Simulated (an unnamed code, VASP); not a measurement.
**One calculation of Sr2IBr, two programs**

```
Sr I Br
1.0
     4.39292    0.00000    0.00000
    -2.19646    3.80439    0.00000
     0.00000   -2.53625    8.13181
Sr I Br
2 1 1
Direct
  0.22770 0.45540 0.68310
  0.77230 0.54460 0.31690
  0.50000 0.00000 0.50000
  0.00000 0.00000 0.00000
```

Alike in both runs: task single point; functional PBE; k mesh 9 × 9 × 9; occupations gaussian, width 0.203 eV; no spin polarisation.

|  | VASP | unnamed code |
| --- | --- | --- |
| version | VASP 6.6.1 | unnamed code |
| potentials or method | VASP PAW PBE potentials, release 64 (Sr_sv, I, Br), cutoff 500 eV | PAW plane waves |
| valence electrons in the cell | 34 | 44 |

```csv
,VASP,unnamed code,unnamed code less VASP
pressure (GPa),6.7,6.5,-0.13
"traceless stress, the component that is largest in VASP (GPa)",-2.72,-2.69,+0.037
rms of the force components (eV/Å),1.045,1.034,-0.0107
```

Atom by atom the forces differ by 0.011 eV/Å (rms over components). VASP's potentials hold 34 valence electrons a cell and the unnamed code's 44, so a difference there can come from the potentials and not from the codes. The unnamed code's warnings: structure snapped to symmetry.

Neither program's run includes spin-orbit coupling.
